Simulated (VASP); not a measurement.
# CmSb (Cmcm) in VASP: a series of runs

The runs below take CmSb through single point, with PBEsol.

Program: VASP 6.6.1. These are calculated values, not measurements. Logs are shortened: lines on timing, memory, paths and dates and some standing lists are left out, and cuts for length are marked.

**1. The cell of the first run**

It takes space group Cmcm (No. 63, orthorhombic). The conventional cell has a = 4.475 Å, b = 11.824 Å, c = 4.409 Å, α = 90.00°, β = 90.00°, γ = 90.00°. Within 4.5 Å of Cm (site symmetry m2m) lie 7 Sb at 3.28 to 3.44 Å and 10 Cm at 4.00 to 4.47 Å. Within 3.5 Å of Sb (site symmetry m2m) lie 2 Sb at 2.67 Å and 7 Cm at 3.28 to 3.44 Å.

**2. Single point, PBEsol, collinear spin**

Contents of INCAR:

```
ALGO     = Normal         # electronic algorithm
EDIFF    = 1E-7           # SCF threshold, eV
ENCUT    = 520            # plane-wave cutoff, eV
GGA      = PS             # functional
ISIF     = 2              # what is computed and relaxed
ISMEAR   = 0              # smearing method
ISPIN    = 2              # spin polarisation
LASPH    = T              # aspherical terms in the spheres
LCHARG   = T              # write CHGCAR
LELF     = T              # ELF
LMAXMIX  = 6              # l up to which the mixer works
LORBIT   = 11             # projections on sites
LREAL    = F              # projectors in reciprocal space
LVHAR    = T            
LWAVE    = F              # write WAVECAR
MAGMOM   = 7 7 0 0        # initial moments
NBANDS   = 35             # bands
NELM     = 150            # most SCF steps
PREC     = Accurate       # precision mode
SIGMA    = 0.05           # smearing width, eV
```

Contents of KPOINTS:

```
k-points
0
Gamma
  4 4 4
```

Contents of POSCAR:

```
CmSb
1.0
    2.2372850144     -5.9121056555      0.0000000000
    2.2372850144      5.9121056555      0.0000000000
    0.0000000000      0.0000000000      4.4090635976
Cm Sb
2 2
Direct
    0.8547500000      0.1452500000      0.2500000000
    0.1452500000      0.8547500000      0.7500000000
    0.5640000000      0.4360000000      0.2500000000
    0.4360000000      0.5640000000      0.7500000000
```

Potentials or basis: VASP PAW PBE potentials, release 64 (Cm, Sb).

Run with:

```bash
$ cat potpaw_PBE.64/Cm/POTCAR potpaw_PBE.64/Sb/POTCAR > POTCAR
$ mpirun -np 1 vasp_std > vasp.out
```

OUTCAR:

```text
EDIFF = 1E-7
   ENCUT = 520
   GGA = PS
   ISIF = 2
   ISMEAR = 0
   ISPIN = 2
   LASPH = T
   LORBIT = 11
   LREAL = F
   NELM = 150
   PREC = Accurate

 ion  position               nearest neighbor table
   1  0.855  0.145  0.250-   4 3.28   4 3.28   4 3.28   4 3.28   3 3.34   3 3.34   3 3.44
   2  0.145  0.855  0.750-   3 3.28   3 3.28   3 3.28   3 3.28   4 3.34   4 3.34   4 3.44
   3  0.564  0.436  0.250-   4 2.67   4 2.67   2 3.28   2 3.28   2 3.28   2 3.28   1 3.34   1 3.34
                             1 3.44
   4  0.436  0.564  0.750-   3 2.67   3 2.67   1 3.28   1 3.28   1 3.28   1 3.28   2 3.34   2 3.34
                             2 3.44

  LATTYP: Found a base centered orthorhombic cell.
 ALAT       =     4.4745700288
 B/A-ratio  =     2.6425357598
 C/A-ratio  =     0.9853602847

  Lattice vectors:

 A1 = (   2.2372850144,  -5.9121056555,   0.0000000000)
 A2 = (   2.2372850144,   5.9121056555,   0.0000000000)
 A3 = (   0.0000000000,   0.0000000000,   4.4090635976)

Analysis of symmetry for initial positions (statically):
=====================================================================
 Subroutine PRICEL returns:
 Original cell was already a primitive cell.

 Routine SETGRP: Setting up the symmetry group for a
 base centered orthorhombic supercell.

 Subroutine GETGRP returns: Found  8 space group operations
 (whereof  4 operations were pure point group operations)
 out of a pool of  8 trial point group operations.

The static configuration has the point symmetry C_2h.
 The point group associated with its full space group is D_2h.

Analysis of symmetry for dynamics (positions and initial velocities):
=====================================================================
 Subroutine PRICEL returns:
 Original cell was already a primitive cell.

 Routine SETGRP: Setting up the symmetry group for a
 base centered orthorhombic supercell.

 Subroutine GETGRP returns: Found  8 space group operations
 (whereof  4 operations were pure point group operations)
 out of a pool of  8 trial point group operations.

The dynamic configuration has the point symmetry C_2h.
 The point group associated with its full space group is D_2h.

Analysis of structural, dynamic, and magnetic symmetry:
=====================================================================
 Subroutine PRICEL returns:
 Original cell was already a primitive cell.

 Routine SETGRP: Setting up the symmetry group for a
 base centered orthorhombic supercell.

 Subroutine GETGRP returns: Found  8 space group operations
 (whereof  4 operations were pure point group operations)
 out of a pool of  8 trial point group operations.

The overall configuration has the point symmetry C_2h.
 The point group associated with its full space group is D_2h.

 Subroutine INISYM returns: Found  8 space group operations
 (whereof  4 operations are pure point group operations),
 and found     1 'primitive' translations

----------------------------------------------------------------------------------------

                                     Primitive cell

  volume of cell :     116.6379

  direct lattice vectors                    reciprocal lattice vectors
     2.237285014 -5.912105655  0.000000000     0.223485160 -0.084572237  0.000000000
     2.237285014  5.912105655  0.000000000     0.223485160  0.084572237  0.000000000
     0.000000000  0.000000000  4.409063598     0.000000000  0.000000000  0.226805529

  length of vectors
     6.321268664  6.321268664  4.409063598     0.238952046  0.238952046  0.226805529

  position of ions in fractional coordinates (direct lattice)
     0.854750000  0.145250000  0.250000000
     0.145250000  0.854750000  0.750000000
     0.564000000  0.436000000  0.250000000
     0.436000000  0.564000000  0.750000000

  ion indices of the primitive-cell ions
   primitive index   ion index
                 1           1
                 2           2
                 3           3
[... 25 lines left out ...]

 Found     21 irreducible k-points:

 Following reciprocal coordinates:
            Coordinates               Weight
  0.000000  0.000000  0.000000      1.000000
  0.250000  0.000000  0.000000      4.000000
  0.500000  0.000000  0.000000      2.000000
  0.250000  0.250000  0.000000      2.000000
  0.500000  0.250000  0.000000      4.000000
 -0.250000  0.250000  0.000000      2.000000
[... 13 lines left out ...]
 -0.250000  0.250000  0.500000      2.000000
  0.500000  0.500000  0.500000      1.000000
   k-points           NKPTS =     21   k-points in BZ     NKDIM =     21   number of bands    NBANDS=     35
   number of dos      NEDOS =    301   number of ions     NIONS =      4
   total plane-waves  NPLWV =  82944
   dimension x,y,z NGX =    48 NGY =   48 NGZ =   36
   dimension x,y,z NGXF=    96 NGYF=   96 NGZF=   72
   ions per type =               2   2
   NGX,Y,Z   is equivalent  to a cutoff of  12.62, 12.62, 13.57 a.u.
   NGXF,Y,Z  is equivalent  to a cutoff of  25.25, 25.25, 27.15 a.u.
 SYSTEM =  unknown system
   PREC   = accura    normal or accurate (medium, high low for compatibility)
   ISTART =      0    job   : 0-new  1-cont  2-samecut
   ICHARG =      2    charge: 1-file 2-atom 10-const
   ISPIN  =      2    spin polarized calculation?
   LNONCOLLINEAR =      F non collinear calculations
   LSORBIT =      F    spin-orbit coupling
   LASPH  =      T    aspherical Exc in radial PAW
   ENCUT  =  520.0 eV  38.22 Ry    6.18 a.u.  11.75 11.75  8.20*2*pi/ulx,y,z
   NELM   =    150;   NELMIN=  2; NELMDL= -5     # of ELM steps
   EDIFF  = 0.1E-06   stopping-criterion for ELM
   LREAL  =      F    real-space projection
   EDIFFG = 0.1E-05   stopping-criterion for IOM
   NSW    =      0    number of steps for IOM
   IBRION =     -1    ionic relax: 0-MD 1-quasi-New 2-CG
   NFREE  =      0    steps in history (QN), initial steepest desc. (CG)
   ISIF   =      2    stress and relaxation
   ISYM   =      2    0-nonsym 1-usesym 2-fastsym
   POTIM  = 0.5000    time-step for ionic-motion
   TEBEG  =    0.0;   TEEND  =   0.0 temperature during run
   PSTRESS=    0.0 pullay stress
   NELECT =      46.0000    total number of electrons
   NUPDOWN=      -1.0000    fix difference up-down
   EMIN   =  10.00;   EMAX   =-10.00  energy-range for DOS
   EFERMI =   0.00;   METHOD = LEGACY
   ISMEAR =     0;   SIGMA  =   0.05  broadening in eV -4-tet -1-fermi 0-gaus
   EFERMI_NEDOS =   21; number of points for ismear=-14 and -15
   IALGO  =     38    algorithm
   IMIX   =      4    mixing-type and parameters
     AMIX     =   0.40;   BMIX     =  1.00
     AMIX_MAG =   1.60;   BMIX_MAG =  1.00
  volume/ion in A,a.u.               =      29.16       196.78
  Fermi-wavevector in a.u.,A,eV,Ry     =   1.200552  2.268714 19.610405  1.441324
  Thomas-Fermi vector in A             =   2.336384
   LORBIT       =     11    0 simple, 1 ext, 2 COOP (PROOUT), +10 PAW based schemes
   GGA     = PS    functional components
   LHFCALC =     F    Hartree Fock is set to
   AEXX    =    0.0000 exact exchange contribution
   IVDW    =     0    specifies the selected vdW correction
   LEPSILON=     F    determine dielectric tensor
   LRPA    =     F    only Hartree local field effects (RPA)
 spin polarized calculation
 Gauss-broadening in eV      SIGMA  =   0.05
  energy-cutoff  :      520.00
  volume of cell :      116.64
 maximum number of plane-waves:      3177
   NGX = 23   NGY = 23   NGZ = 17

 number of electron      45.9999999 magnetization       9.2471224

 number of electron      45.9999999 magnetization      14.1004087

 Free energy of the ion-electron system (eV)
  ---------------------------------------------------
  ext. energy  EPLUGINS =         0.00000000
  ---------------------------------------------------
  free energy    TOTEN  =       -46.68019175 eV

  energy without entropy =      -46.67210388  energy(sigma->0) =      -46.67614781

 E-fermi :   9.1579     XC(G=0): -10.5668

 val. band max:        9.1570686334   @ k =  -0.2500   0.2500   0.2500
 cond. band min:       9.1674705835   @ k =   0.5000   0.2500   0.0000
 fundamental gap:      0.0104019501
 Fermi energy:         9.1578544933

 spin component 1

 k-point     1 :       0.0000    0.0000    0.0000
  band No.  band energies     occupation
      1     -43.2375      1.00000
      2     -43.2283      1.00000
      3     -13.2553      1.00000
      4     -13.0990      1.00000
      5     -13.0843      1.00000
      6     -13.0158      1.00000
[... 787 lines left out ...]
     34       9.9398      0.00000
     35      11.6931      0.00000
 Fermi energy:         9.1578544933

 spin component 2

 k-point     1 :       0.0000    0.0000    0.0000
  band No.  band energies     occupation
      1     -39.6117      1.00000
      2     -39.5996      1.00000
      3     -10.6464      1.00000
      4     -10.4580      1.00000
      5     -10.4430      1.00000
      6     -10.3668      1.00000
[... 787 lines left out ...]
     34      11.1132      0.00000
     35      12.6855      0.00000

------------------------ aborting loop because EDIFF is reached ----------------------------------------

  FORCE on cell =-STRESS in cart. coord.  units (eV):
  Direction    XX          YY          ZZ          XY          YZ          ZX
  --------------------------------------------------------------------------------------
  -------------------------------------------------------------------------------------
  Total       -5.0275097     -1.4423416      4.8380010      0.0000000      0.0000000      0.0000000
  in kB      -69.0595334    -19.8124806     66.4563796      0.0000000      0.0000000      0.0000000
  external PRESSURE =      -7.4718782 kB  Pullay stress =       0.0000000 kB

 VOLUME and BASIS-vectors are now :
 -----------------------------------------------------------------------------
  energy-cutoff  :      520.00
  volume of cell :      116.64
      direct lattice vectors                 reciprocal lattice vectors
     2.237285014 -5.912105655  0.000000000     0.223485160 -0.084572237  0.000000000
     2.237285014  5.912105655  0.000000000     0.223485160  0.084572237  0.000000000
     0.000000000  0.000000000  4.409063598     0.000000000  0.000000000  0.226805529

 POSITION                                       TOTAL-FORCE (eV/Angst)
 -----------------------------------------------------------------------------------
      2.23729     -4.19464      1.10227         0.000000      0.150097      0.000000
      2.23729      4.19464      3.30680         0.000000     -0.150097     -0.000000
      2.23729     -0.75675      1.10227         0.000000     -3.695163     -0.000000
      2.23729      0.75675      3.30680         0.000000      3.695163     -0.000000
 -----------------------------------------------------------------------------------
    total drift:                               -0.000000     -0.000000     -0.000000

  FREE ENERGIE OF THE ION-ELECTRON SYSTEM (eV)
  ---------------------------------------------------
  free  energy   TOTEN  =       -46.6801917479 eV

  energy  without entropy=      -46.6721038777  energy(sigma->0) =      -46.67614781

 total charge

# of ion       s       p       d       f       tot
--------------------------------------------------
    1        2.158   6.186   0.705   7.040  16.089
    2        2.158   6.186   0.705   7.040  16.089
    3        1.143   1.330   0.067   0.000   2.541
    4        1.143   1.330   0.067   0.000   2.541
--------------------------------------------------
tot          6.602  15.034   1.545  14.080  37.260

 magnetization (x)

# of ion       s       p       d       f       tot
--------------------------------------------------
    1        0.021  -0.099   0.199   6.608   6.729
    2        0.021  -0.099   0.199   6.608   6.729
    3       -0.011  -0.067   0.001   0.000  -0.077
    4       -0.011  -0.067   0.001   0.000  -0.077
--------------------------------------------------
tot          0.020  -0.333   0.401  13.216  13.304
```

Wall time 9.5 min (1 thread of Intel Xeon Platinum 8488C (Sapphire Rapids), shared host); peak memory 0.43 GiB.

Results:

```
Free energy                                           : -46.6802 eV
Pressure                                              : -0.7 GPa
Largest force                                         : 3.695 eV/Å
Net moment                                            : 14.10 μB per cell
Site moments                                          : Cm +6.73; Sb -0.08 μB
Valence electrons inside the program's atomic spheres : Cm 16.09; Sb 2.54
```

Forces in eV/Å, atoms in the order of the input:
```
Cm   0.000  0.150  0.000
Cm   0.000 -0.150  0.000
Sb   0.000 -3.695  0.000
Sb   0.000  3.695  0.000
```

Caveat: the k points lie up to 0.38 Å⁻¹ apart; the magnetic or orbital state may not be the lowest; the PAW data sets were made with another functional, which shifts forces and pressure a little; spin-orbit coupling is left out, which moves the levels of the heavy elements.

**3. Single point, PBEsol, collinear spin**

Contents of INCAR:

```
PREC = Accurate
ENCUT = 520
EDIFF = 1E-6
ISMEAR = 0
SIGMA = 0.05
LREAL = False
LASPH = True
NELM = 150
ALGO = Normal
ISIF = 2
LWAVE = False
LCHARG = False
ISPIN = 2
MAGMOM = 7.42 7.42 0 0
LORBIT = 11
LMAXMIX = 6
GGA = PS
NBANDS = 35
```

Contents of KPOINTS:

```
Automatic mesh
0
Gamma
  4 4 4
```

Contents of POSCAR:

```
CmSb
1.0
    2.0868976402     -5.8919050784      0.0000000000
    2.0868976402      5.8919050784      0.0000000000
    0.0000000000      0.0000000000      4.7429983570
Cm Sb
2 2
Direct
    0.8790480088      0.1209519912      0.2500000000
    0.1209519912      0.8790480088      0.7500000000
    0.6140292789      0.3859707211      0.2500000000
    0.3859707211      0.6140292789      0.7500000000
```

Potentials or basis: VASP PAW PBE potentials, release 64 (Cm, Sb).

Run with:

```bash
$ cat potpaw_PBE.64/Cm/POTCAR potpaw_PBE.64/Sb/POTCAR > POTCAR
$ mpirun -np 1 vasp_std > vasp.out
```

OUTCAR:

```text
PREC = Accurate
   ENCUT = 520
   EDIFF = 1E-6
   ISMEAR = 0
   LREAL = False
   LASPH = True
   NELM = 150
   ISIF = 2
   ISPIN = 2
   LORBIT = 11
   GGA = PS

 ion  position               nearest neighbor table
   1  0.879  0.121  0.250-   3 3.12   4 3.16   4 3.16   4 3.16   4 3.16   3 3.47   3 3.47
   2  0.121  0.879  0.750-   4 3.12   3 3.16   3 3.16   3 3.16   3 3.16   4 3.47   4 3.47
   3  0.614  0.386  0.250-   1 3.12   2 3.16   2 3.16   2 3.16   2 3.16   1 3.47   1 3.47   4 3.58
                             4 3.58
   4  0.386  0.614  0.750-   2 3.12   1 3.16   1 3.16   1 3.16   1 3.16   2 3.47   2 3.47   3 3.58
                             3 3.58

  LATTYP: Found a base centered orthorhombic cell.
[... 1830 lines left out ...]

 POSITION                                       TOTAL-FORCE (eV/Angst)
 -----------------------------------------------------------------------------------
      2.08690     -4.46663      1.18575         0.000000     -0.006519     -0.000000
      2.08690      4.46663      3.55725         0.000000      0.006519     -0.000000
      2.08690     -1.34370      1.18575         0.000000      0.006879      0.000000
      2.08690      1.34370      3.55725         0.000000     -0.006879     -0.000000
 -----------------------------------------------------------------------------------
    total drift:                                0.000000      0.000000      0.000000

  FREE ENERGIE OF THE ION-ELECTRON SYSTEM (eV)
  ---------------------------------------------------
  free  energy   TOTEN  =       -48.7164776320 eV

  energy  without entropy=      -48.7146814197  energy(sigma->0) =      -48.71557953

 total charge

# of ion       s       p       d       f       tot
--------------------------------------------------
    1        2.162   6.208   0.726   7.019  16.115
    2        2.162   6.208   0.726   7.019  16.115
    3        1.132   1.369   0.023   0.000   2.524
    4        1.132   1.369   0.023   0.000   2.524
--------------------------------------------------
tot          6.587  15.155   1.498  14.038  37.279

 magnetization (x)

# of ion       s       p       d       f       tot
--------------------------------------------------
    1        0.026  -0.101   0.183   6.628   6.736
    2        0.026  -0.101   0.183   6.628   6.736
    3       -0.008  -0.085   0.006   0.000  -0.087
    4       -0.008  -0.085   0.006   0.000  -0.087
--------------------------------------------------
tot          0.037  -0.373   0.379  13.255  13.298
```

Wall time 10 min (1 thread of Intel Xeon Platinum 8488C (Sapphire Rapids), shared host); peak memory 0.42 GiB.

Results:

* Free energy: -48.7165 eV
* Pressure: -2.0 GPa
* Largest force: 0.007 eV/Å
* Band gap on the k mesh: zero (filled and empty bands overlap)
* Net moment: 13.97 μB per cell
* Site moments: Cm +6.74; Sb -0.09 μB
* Valence electrons inside the program's atomic spheres: Cm 16.11; Sb 2.52

Forces in eV/Å, atoms in the order of the input:
```
Cm   0.000 -0.007  0.000
Cm   0.000  0.007  0.000
Sb   0.000  0.007  0.000
Sb   0.000 -0.007  0.000
```

Stress tensor (GPa, compression positive):
```
-1.94  0.00  0.00
 0.00 -2.10  0.00
 0.00  0.00 -1.99
```

Caveat: the k points lie up to 0.40 Å⁻¹ apart; the magnetic or orbital state may not be the lowest; the PAW data sets were made with another functional, which shifts forces and pressure a little; spin-orbit coupling is left out, which moves the levels of the heavy elements.

The gap in the log of VASP goes by the Fermi energy; the results here count the filled bands.